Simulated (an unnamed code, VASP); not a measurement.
## Two plane-wave programs on Ti2WN3

```xyz
6
Lattice="2.4869 1.4358 2.7585 -2.4869 1.4358 2.7585 0.0000 -2.8716 2.7585" Properties=species:S:1:pos:R:3 pbc="T T T"
Ti    0.0000    0.0000    2.7676
Ti    0.0000    0.0000    5.5080
W     0.0000    0.0000    0.0000
N     1.6709    0.0000    4.1378
N    -0.8354   -1.4470    4.1378
N    -0.8354    1.4470    4.1378
```

Alike in both runs: functional PBE; k mesh 12 × 12 × 12; occupations gaussian, width 0.1 eV; no spin polarisation.

The unnamed code relaxed the structure, and its values are those at the end. VASP's run is a single point on that final structure, the one shown.

|  | VASP | unnamed code |
| --- | --- | --- |
| version | VASP 6.6.1 | unnamed code |
| potentials or method | VASP PAW PBE potentials, release 64 (Ti_sv, W_sv, N) | scalar-relativistic, plane waves, PAW |
| plane-wave cutoff (eV) | 600 | 420 |
| valence electrons in the cell | 53 | 53 |

|  | VASP | unnamed code | unnamed code less VASP |
| --- | --- | --- | --- |
| gap on the k mesh at the Fermi level (eV) | none | none | - |
| pressure (GPa) | 0.7 | 0.0 | -0.70 |
| rms of the force components (eV/Å) | 0.007 | 0.001 | -0.0067 |

A gap of «none» marks a metal or a gap that the smearing closes.

Spin-orbit coupling is off throughout.

Time and hardware:

- unnamed code: 5.2 min of wall time on 1 thread of an Intel Xeon at 2.5 GHz (Skylake/Cascade Lake), started by `dft run input.yaml --threads 1 --pin off --max-ram 2560MiB --backend cpu --events-out ev --progress --plain --runs-dir out`.

Each run was timed once on a host shared with other jobs, which can slow it. The unnamed code's time covers its whole relaxation, of 4 steps. The unnamed code was a development build. These times show the scale of the cost.
